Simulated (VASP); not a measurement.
FeO (rocksalt type), 2 atoms in the cell. The structure is cubic, space group Fm-3m (No. 225). The conventional cell has a = 4.223 Å, b = 4.223 Å, c = 4.223 Å, α = 90.00°, β = 90.00°, γ = 90.00°. Fe (site symmetry m-3m) has 6 O at 2.11 Å within 2.8 Å. O (site symmetry m-3m) has 6 Fe at 2.11 Å within 2.8 Å. 

```yaml
Program: VASP 6.6.1
Task: electric field gradients
Functional: PBE
Potentials_or_basis: VASP PAW PBE potentials, release 64 (Fe, O)
Cutoff: 520 eV
k_mesh: 16 × 16 × 16
Occupations: fermi-dirac, width 0.08 eV
Spin: collinear spin, ferromagnetic start
Starting_moments: "[3.0, 0.0] μB"
Dipole_correction: no
Further_INCAR_settings: ALGO = Normal; EDIFF = 1e-08; NBANDS = 18
```

Potentials or basis: VASP PAW PBE potentials, release 64 (Fe, O).

Launch:

```bash
$ cat potpaw_PBE.64/Fe/POTCAR potpaw_PBE.64/O/POTCAR > POTCAR
$ mpirun -np 1 vasp_std > vasp.out
```

Hardware: 1 thread of Intel(R) Xeon(R) Platinum 8375C CPU @ 2.90GHz (Ice Lake) (shared host).

**Question.** Estimate the wall time of this run.

**Answer.** Run time: 110 s on 1 thread of Intel(R) Xeon(R) Platinum 8375C CPU @ 2.90GHz (Ice Lake), on a shared host, peak memory 0.2 GiB. Counts: scf iterations 17, k points 145.
